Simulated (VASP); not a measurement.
Runs of VASP 6.6.1 on TaN. The structure is that of space group Fm-3m (No. 225), or close to it. The cells are those of the table. 

```tsv
task	cell	gap on the mesh (eV)	pressure (GPa)
relaxation of cell and atoms	relaxed to 10 GPa from a = 3.082 Å, angles 60.0°, 2 atoms	none	9.9
relaxation of cell and atoms	relaxed to 40 GPa from a = 3.082 Å, angles 60.0°, 2 atoms	none	40.1
single point	a = 3.093 Å, angles 60.0°, 2 atoms	none	(a)
single point	a = 3.067 Å, angles 60.0°, 2 atoms	none	21.0
```

Alike in all rows: level PBE; potentials or basis VASP PAW PBE potentials, release 64 (Ta_pv, N); no spin polarisation; k mesh 10 × 10 × 10; cutoff (eV) 600; smearing methfessel-paxton 0.1 eV.

Task: Estimate the missing entries.

Result: (a) 10.8.

Caveats: spin-orbit coupling is left out, which moves the levels of the heavy elements; the cell is relaxed towards a set pressure, so the run minimises the enthalpy, not the energy (at least some runs); the highest band is partly filled, so the run has too few bands (at least some runs); the cell stands under pressure (at least some runs).

A k mesh can miss the band edges, and the runs leave out spin-orbit coupling on Ta.

A gap of «none» marks levels without a gap at the run's occupations.

Wall-clock times with 2 atoms in the input: PBE single point (2 runs), 27 to 32 s each; PBE cell relaxation (2 runs), 44 to 74 s each. They ran on one MPI rank of Intel Xeon (Emerald Rapids) or Intel Xeon 8481C. Launch command: `mpirun -np 1 vasp_std > vasp.out`. Each time covers all that its run computed. The hosts were shared with other jobs, which can slow a run.
